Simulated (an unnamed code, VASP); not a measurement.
## One calculation of P, two programs

```
P
1.0
     3.18522    0.00000    0.00000
     0.00000   33.81132    0.00000
     0.00000    0.00000    4.63208
P
4
Direct
  0.00000 0.97026 0.59215
  0.00000 0.02974 0.40785
  0.50000 0.02974 0.09215
  0.50000 0.97026 0.90785
```

Change from the starting cell: strain -0.030 along x and y, +0.000 along z, atoms carried along.

Alike in both runs: task single point; functional r2SCAN; k mesh 8 × 1 × 6; occupations gaussian, width 0.05 eV; no spin polarisation.

|  | VASP | unnamed code |
| --- | --- | --- |
| version | VASP 6.6.1 | unnamed code |
| potentials or method | VASP PAW PBE potentials, release 64 (P) | scalar-relativistic, plane waves, PAW |
| plane-wave cutoff (eV) | 520 | 500 |
| valence electrons in the cell | 20 | 20 |

VASP gave:

```
gap on the k mesh at the Fermi level (eV) : 1.25
least direct gap on the mesh (eV)         : 1.27
rms of the force components (eV/Å)        : 0.342
```

Question: Which values does the unnamed code return?

Answer: gap on the k mesh at the Fermi level (eV): 1.22; least direct gap on the mesh (eV): 1.24; rms of the force components (eV/Å): 0.391.

VASP's potentials were made for PBE, not for r2SCAN. Atom by atom the forces differ by 0.067 eV/Å (rms over components). The functional is the same, so the differences come from potentials, cutoffs and numerics.

How long it took:

- unnamed code: 54 s of wall time on 1 thread of an Intel Xeon at 2.5 GHz (Skylake/Cascade Lake), started by `dft run input.yaml --threads 1 --pin off --max-ram 2560MiB --backend cpu --events-out ev --progress --plain --runs-dir out`.

Each run was timed once on a shared host, so it is rough. A run may also have computed things that aren't shown. The unnamed code was a development build.
